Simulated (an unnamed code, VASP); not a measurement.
# One calculation of Na2SrO2, two programs

```
CELL_PARAMETERS angstrom
3.78924 0.00000 0.00000
-1.89462 3.28157 0.00000
0.00000 0.00000 6.27136
ATOMIC_POSITIONS crystal
Na 0.66667 0.33333 0.63028
Na 0.33333 0.66667 0.36972
Sr 0.00000 0.00000 0.00000
O 0.66667 0.33333 0.23137
O 0.33333 0.66667 0.76863
```

Alike in both runs: task single point; functional HSE06; k mesh 6 × 6 × 4; occupations gaussian, width 0.02 eV; no spin polarisation.

```csv
,VASP,unnamed code
version,VASP 6.6.1,unnamed code
potentials or method,"VASP PAW PBE potentials, release 64 (Na_pv, Sr_sv, O)","scalar-relativistic, plane waves, PAW"
plane-wave cutoff (eV),520,420
valence electrons in the cell,36,40
```

```tsv
	VASP	unnamed code	unnamed code less VASP
gap on the k mesh at the Fermi level (eV)	4.02	4.05	+0.024
least direct gap on the mesh (eV)	4.02	4.05	+0.024
pressure (GPa)	-1.8	-2.1	-0.35
traceless stress, the component that is largest in VASP (GPa)	0.02	0.07	+0.050
rms of the force components (eV/Å)	0.021	0.018	-0.0028
```

Atom by atom the forces differ by 0.006 eV/Å (rms over components). The functional is the same, so the differences come from potentials, cutoffs and numerics. VASP's potentials hold 36 valence electrons a cell and the unnamed code's 40, so a difference there can come from the potentials and not from the codes. The unnamed code's warnings: stress exchange threshold loose, stress scf threshold loose.

Cost of the runs:

|  | VASP | unnamed code |
| --- | --- | --- |
| wall time | not given | 9.1 min |
| run on | 4 cores (one MPI rank each) | 1 thread |
| processor | Intel Xeon Platinum 8488C (Sapphire Rapids) | Arm Neoverse V2 |
| launch command | `mpirun -np 4 vasp_std > vasp.out` | `dft run input.yaml --threads 1 --pin off --max-ram 2048MiB --backend cpu --events-out ev --progress --plain --runs-dir out` |

Each run was timed once on a shared host, so it is rough. A time includes anything else that the run computed. The unnamed code was a development build. These times show the scale of the cost.
